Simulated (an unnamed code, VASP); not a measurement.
**Ca: VASP beside the unnamed code**

Contents of INCAR:

```
SYSTEM = Ca
PREC = Accurate
ENCUT = 500
EDIFF = 1E-7
ISMEAR = 0
SIGMA = 0.1
LREAL = .False.
LASPH = .True.
NELM = 120
ALGO = Normal
ISIF = 3
LWAVE = .False.
LCHARG = .False.
GGA = PS
IBRION = 2
NSW = 100
EDIFFG = -0.002
GGA_COMPAT = .False.
NELMIN = 4
```

KPOINTS

```
regular mesh
0
Gamma
  14 14 14
  0 0 0
```

The input POSCAR:

```
Ca
1.0
    0.0000000000      2.8005000000      2.8005000000
    2.8005000000      0.0000000000      2.8005000000
    2.8005000000      2.8005000000      0.0000000000
Ca
1
Direct
    0.0000000000      0.0000000000      0.0000000000
```

Input for the unnamed code:

```yaml
crystal:
  lattice:
    - [0.0, 2.8005, 2.8005]
    - [2.8005, 0.0, 2.8005]
    - [2.8005, 2.8005, 0.0]
  atoms:
    - { symbol: Ca, position: [0.0, 0.0, 0.0] }
basis:
  ecutwfc: 420
kpoints:
  mp_grid: { grid: [14, 14, 14] }
hamiltonian:
  xc: pbesol
  pseudopotentials: { kind: paw, paw: { folder: soft_1 } }
scf:
  occupations: { method: gaussian, width: 0.1 }
output:
  forces: true
  stress: true
  eigenvalues: true
relax:
  adjacent_minimum: "off"
  f_tol: 0.002
  max_steps: 80
  cell: { stress_tol: 0.02 }
```

Alike in both runs: task relaxation of cell and atoms; functional PBEsol; k mesh 14 × 14 × 14; occupations gaussian, width 0.1 eV; no spin polarisation.

|  | VASP | unnamed code |
| --- | --- | --- |
| version | VASP 6.6.1 | unnamed code |
| potentials or method | VASP PAW PBE potentials, release 64 (Ca_sv) | scalar-relativistic, plane waves, PAW |
| plane-wave cutoff (eV) | 500 | 420 |
| valence electrons in the cell | 10 | 10 |

VASP gave:

| Item | Value |
| --- | --- |
| gap on the k mesh at the Fermi level, each at its own relaxed structure (eV) | none |
| relaxed volume (Å³/atom) | 40.60 |
| relaxed length of the cell vector where the two differ most in proportion (Å) | 3.858 |

Estimate the unnamed code's values.

gap on the k mesh at the Fermi level, each at its own relaxed structure (eV): none; relaxed volume (Å³/atom): 40.58; relaxed length of the cell vector where the two differ most in proportion (Å): 3.857.

VASP's potentials were made for PBE, not for PBEsol, and the unnamed code warns of the same on its side. A gap of «none» marks a metal or a gap that the smearing closes.

Wall times: PBEsol cell relaxation in the unnamed code, 2.4 s on 4 threads of AMD EPYC 7R13 (Zen 3). The times give a sense of scale, and aren't a controlled comparison. The hosts were shared, so the times are rough. The unnamed code was a development build.
